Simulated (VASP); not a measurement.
Here is a VASP 6.6.1 calculation.

INCAR

```
SYSTEM = Mg5SnN2
  PREC = Accurate
  ENCUT = 600
  EDIFF = 1E-6
  ISMEAR = 0
  SIGMA = 0.15
  LREAL = .False.
  LASPH = .True.
  NELM = 120
  ALGO = Normal
  ISIF = 2
  LWAVE = .False.
  LCHARG = .False.
  GGA = PE
  NBANDS = 48
  GGA_COMPAT = .False.
```

File KPOINTS:

```
Automatic mesh
0
Gamma
  3 3 1
  0 0 0
```

Contents of POSCAR:

```
Mg5SnN2
1.0
    1.8322904862     -5.5833946121      0.0000000000
    1.8322904862      5.5833946121      0.0000000000
    0.0000000000      0.0000000000     15.2531879998
Mg Sn N
10 2 4
Direct
    0.9732447403      0.0267552597      0.9161815954
    0.9732447403      0.0267552597      0.5838184046
    0.7071664082      0.2928335918      0.9402936037
    0.7071664082      0.2928335918      0.5597063963
    0.0267552597      0.9732447403      0.4161815954
    0.0267552597      0.9732447403      0.0838184046
    0.2928335918      0.7071664082      0.4402936037
    0.2928335918      0.7071664082      0.0597063963
    0.8526020290      0.1473979710      0.2500000000
    0.1473979710      0.8526020290      0.7500000000
    0.8564144895      0.1435855105      0.7500000000
    0.1435855105      0.8564144895      0.2500000000
    0.1369920124      0.8630079876      0.9748239996
    0.1369920124      0.8630079876      0.5251760004
    0.8630079876      0.1369920124      0.4748239996
    0.8630079876      0.1369920124      0.0251760004
```

Potentials or basis: VASP PAW PBE potentials, release 64 (Mg, Sn_d, N).

The run is started by

```bash
$ cat potpaw_PBE.64/Mg/POTCAR potpaw_PBE.64/Sn_d/POTCAR potpaw_PBE.64/N/POTCAR > POTCAR
$ mpirun -np 1 vasp_std > vasp.out
```

(1) Estimate the pressure.

(2) Estimate the band gap on the k mesh.

Answers

(1) -0.2 GPa.

(2) 0.04 eV (least direct gap 0.47 eV).

Caveat: the k points lie up to 0.60 Å⁻¹ apart; the smearing spreads over this small gap; spin-orbit coupling is left out, which moves the levels of the heavy elements.

Cost: the PBE single point behind this (16 atoms in its input) needed 3.5 min on one MPI rank of Intel Xeon (Emerald Rapids). The host was shared with other jobs.
